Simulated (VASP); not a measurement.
Set up this calculation in VASP 6.6.1, as the native input.

| Quantity | Value |
| --- | --- |
| Task | single point |
| Functional | PBE |
| Potentials or basis | VASP PAW PBE potentials, release 64 (Pa, Te) |
| Cutoff | 520 eV |
| k mesh | 6 × 6 × 6 |
| Occupations | gaussian, width 0.05 eV |
| Spin | collinear spin |
| Starting moments | [1.94, 0.0] μB |
| Hubbard terms | Pa f U = 3.0 eV |
| Dipole correction | no |
| Further INCAR settings | ALGO = Fast; EDIFF = 1e-06; NBANDS = 20 |

The structure of PaTe lies in POSCAR:

```
PaTe
1.0
    0.0000000000      3.5837128073      3.5837128073
    3.5837128073      0.0000000000      3.5837128073
    3.5837128073      3.5837128073      0.0000000000
Pa Te
1 1
Direct
    0.0000000000      0.0000000000      0.0000000000
    0.2500000000      0.2500000000      0.2500000000
```

These files were run (other wordings do the same):

INCAR

```
ALGO = Fast
EDIFF = 1E-6
ENCUT = 520
GGA = PE
ISIF = 2
ISMEAR = 0
ISPIN = 2
LASPH = True
LCHARG = False
LDAU = True
LDAUJ = 0 0
LDAUL = 3 -1
LDAUPRINT = 1
LDAUTYPE = 2
LDAUU = 3 0
LMAXMIX = 6
LORBIT = 11
LREAL = False
LWAVE = False
MAGMOM = 1.94 0
NBANDS = 20
NELM = 150
PREC = Accurate
SIGMA = 0.05
```

KPOINTS

```
k-points
0
Gamma
  6 6 6
```

Potentials or basis: VASP PAW PBE potentials, release 64 (Pa, Te).

Command:

```console
$ cat potpaw_PBE.64/Pa/POTCAR potpaw_PBE.64/Te/POTCAR > POTCAR
$ mpirun -np 1 vasp_std > vasp.out
```

It gave:

| Quantity | Value |
| --- | --- |
| Pressure | -3.1 GPa |
| Net moment | 1.48 μB per cell |
| Site moments | Pa +1.32; Te -0.03 μB |
| Valence electrons inside the program's atomic spheres | Pa 10.32; Te 3.47 |

Caveat: the cell stands under tension; the U is typed as a test and isn't derived for this compound.

Wall time 79 s on 1 thread of Intel(R) Xeon(R) 6975P-C (Granite Rapids), on a shared host, peak memory 0.32 GiB.
